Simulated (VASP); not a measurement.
Wanted: the native input for a VASP 6.6.1 run.

| Item | Value |
| --- | --- |
| Task | relaxation of cell and atoms |
| Functional | LDA |
| Potentials or basis | VASP PAW LDA potentials, release 64 (Ni) |
| Cutoff | 600 eV |
| k mesh | 16 × 16 × 16 |
| Occupations | gaussian, width 0.05 eV |
| Spin | collinear spin, ferromagnetic start |
| Starting moments | [0.7] μB |
| Dipole correction | no |
| Further INCAR settings | ALGO = Fast; EDIFF = 1e-06; IBRION = 2; EDIFFG = -0.01; NSW = 80; ISIF = 3 |

The structure of Ni lies in POSCAR:

```
Ni
1.0
    0.0000000000      1.7619350000      1.7619350000
    1.7619350000      0.0000000000      1.7619350000
    1.7619350000      1.7619350000      0.0000000000
Ni
1
Direct
    0.0000000000      0.0000000000      0.0000000000
```

The input as run:

INCAR

```
PREC = Accurate ; ENCUT = 600
EDIFF = 1E-6 ; ISMEAR = 0
SIGMA = 0.05 ; LREAL = F
LASPH = T ; NELM = 150
ALGO = Fast ; ISIF = 3
LWAVE = F ; LCHARG = F
ISPIN = 2 ; MAGMOM = 0.7
LORBIT = 11 ; LMAXMIX = 4
IBRION = 2 ; NSW = 80
EDIFFG = -0.01
```

KPOINTS

```
Automatic mesh
0
Gamma
  16 16 16
```

Potentials or basis: VASP PAW LDA potentials, release 64 (Ni).

Run with:

```console
$ cat potpaw_LDA.64/Ni/POTCAR > POTCAR
$ mpirun -np 1 vasp_std > vasp.out
```

Results of the run:

```
Relaxed volume                                        : 10.01 Å³/atom
Relaxed cell                                          : a = 2.419 Å, b = 2.419 Å, c = 2.419 Å, α = 60.00°, β = 60.00°, γ = 60.00°
Space group after relaxing (to 0.1 Å)                 : Fm-3m (No. 225)
Energy gained by relaxing                             : 57.3 meV/atom
Ionic steps                                           : 7
Pressure after relaxing                               : 0.2 GPa
Net moment                                            : 0.57 μB per cell
Site moments                                          : Ni +0.57 μB
Valence electrons inside the program's atomic spheres : Ni 9.48
```

It took 110 s on 1 thread of Intel(R) Xeon(R) Platinum 8259CL CPU @ 2.50GHz (Skylake/Cascade Lake) (shared host), peak memory 0.15 GiB.
